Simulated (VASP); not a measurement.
Wanted: the native input for a VASP 6.6.1 run.

| Item | Value |
| --- | --- |
| Task | relaxation of cell and atoms |
| Functional | LDA |
| Potentials or basis | VASP PAW LDA potentials, release 64 (Cu) |
| Cutoff | 600 eV |
| k mesh | 9 × 9 × 9 |
| Occupations | gaussian, width 0.1 eV |
| Spin | no spin polarisation |
| Dipole correction | no |
| Further INCAR settings | ALGO = Normal; EDIFF = 1e-07; IBRION = 2; EDIFFG = -0.01; NSW = 60; ISIF = 3 |

The structure of Cu lies in POSCAR:

```
Cu
1.0
    0.0000000000      2.4850000000      2.4850000000
    2.4850000000      0.0000000000      2.4850000000
    2.4850000000      2.4850000000      0.0000000000
Cu
2
Direct
    0.0000000000      0.0000000000      0.0000000000
    0.2500000000      0.2500000000      0.2500000000
```

This isn't the form of Cu at room conditions, which is fcc.

One way to write it, as run:

INCAR

```
ALGO = Normal
EDIFF = 1E-7
EDIFFG = -0.01
ENCUT = 600
GGA_COMPAT = False
IBRION = 2
ISIF = 3
ISMEAR = 0
LASPH = True
LCHARG = False
LREAL = False
LWAVE = False
NELM = 120
NELMIN = 4
NSW = 60
PREC = Accurate
SIGMA = 0.1
```

KPOINTS

```
k-points
0
Gamma
  9 9 9
```

Potentials or basis: VASP PAW LDA potentials, release 64 (Cu).

Launch:

```console
$ cat potpaw_LDA.64/Cu/POTCAR > POTCAR
$ mpirun -np 1 vasp_std > vasp.out
```

Results of the run:

- Relaxed volume: 17.15 Å³/atom
- Relaxed cell: a = 3.647 Å, b = 3.647 Å, c = 3.647 Å, α = 60.00°, β = 60.00°, γ = 60.00°
- Space group after relaxing (to 0.1 Å): Fd-3m (No. 227)
- Energy gained by relaxing: 57.1 meV/atom
- Ionic steps: 3
- Pressure after relaxing: 0.1 GPa
- Band gap on the k mesh: zero (bands 11 and 12 overlap by 0.70 eV)

It took 42 s on 1 thread of Intel(R) Xeon(R) Processor (Emerald Rapids), on a shared host, peak memory 0.15 GiB.
